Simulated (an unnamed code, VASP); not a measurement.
One calculation of TiTe2, two programs

```xyz
6
Lattice="3.6787 0.0000 0.0000 -1.8393 3.1858 0.0000 0.0000 0.0000 24.5502" Properties=species:S:1:pos:R:3 pbc="T T T"
Te    0.0000    2.1239    4.5000
Te    1.8393    1.0619    8.0251
Te    3.0656    2.1239   11.7551
Te    4.9049    1.0619   15.2802
Ti    0.0000    0.0000    6.2626
Ti    3.0656    0.0000   13.5177
```

Alike in both runs: task single point; functional PBE; dispersion D3(BJ); k mesh 9 × 9 × 1; occupations gaussian, width 0.1 eV; no spin polarisation.

```csv
,VASP,unnamed code
version,VASP 6.6.1,unnamed code
potentials or method,"VASP PAW PBE potentials, release 64 (Te, Ti_sv)","scalar-relativistic, plane waves, PAW"
plane-wave cutoff (eV),520,420
valence electrons in the cell,48,88
```

The unnamed code gave:

- gap on the k mesh at the Fermi level (eV): none
- rms of the force components (eV/Å): 0.042

Q: What did VASP give for the same quantities?

A: gap on the k mesh at the Fermi level (eV): none; rms of the force components (eV/Å): 0.045.

A gap of «none» marks a metal or a gap that the smearing closes. VASP's potentials hold 48 valence electrons a cell and the unnamed code's 88, so a difference there can come from the potentials and not from the codes.

Neither program's run includes spin-orbit coupling.

Cost of the runs:

- unnamed code: 54 s of wall time on 1 thread of an Arm Neoverse V1, started by `dft run input.yaml --threads 1 --pin off --max-ram 3072MiB --backend cpu --events-out ev --progress --plain --runs-dir out`.

Each time is that of a single run on a shared host, so it is rough. A time includes anything else that the run computed. The unnamed code was a development build. These times show the scale of the cost.
